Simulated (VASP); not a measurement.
A run of VASP 6.6.1 is set up as follows.

File INCAR:

```
SYSTEM = ZrBr
ALGO = Normal ; EDIFF = 1E-6
ENCUT = 400 ; GGA_COMPAT = .FALSE.
ISIF = 2 ; ISMEAR = 0
LASPH = .TRUE. ; LCHARG = .FALSE.
LREAL = .FALSE. ; LWAVE = .FALSE.
NBANDS = 27 ; NELM = 120
PREC = Accurate ; SIGMA = 0.1
```

Contents of KPOINTS:

```
k-points
0
G
  5 5 2
  0 0 0
```

POSCAR

```
ZrBr
1.0
    3.6286478900      0.1086050100      0.1184051800
   -1.7202689200      2.9327251700     -0.1110672400
   -1.4667032300      0.7814081900     10.0319429600
Zr Br
2 2
Direct
    0.1217979222      0.7194233415      0.6051641127
    0.7923072022      0.2067302845      0.3719110745
    0.4366068350      0.7214062671      0.1653706664
    0.6500522894      0.4255355754      0.8353497958
```

Potentials or basis: VASP PAW LDA potentials, release 64 (Zr_sv, Br).

Launch:

```bash
$ cat potpaw_LDA.64/Zr_sv/POTCAR potpaw_LDA.64/Br/POTCAR > POTCAR
$ mpirun -np 1 vasp_std > vasp.out
```

Estimate the largest force.

2.013 eV/Å.

Estimate the pressure.

-8.0 GPa.

Forces in eV/Å, atoms in the order of the input:
```
Zr   0.343  1.033  1.672
Zr  -0.288 -0.007 -0.566
Br   0.107 -0.817  0.890
Br  -0.162 -0.208 -1.996
```

Caveat: the stress differs along the axes, from -12 to -3 GPa; forces of over 1 eV/Å act on the atoms, so gaps and moduli don't describe the material at rest.

The LDA single point behind this (4 atoms in its input) needed 42 s on one MPI rank of Intel Xeon (Emerald Rapids). The host was shared, so the time is rough.
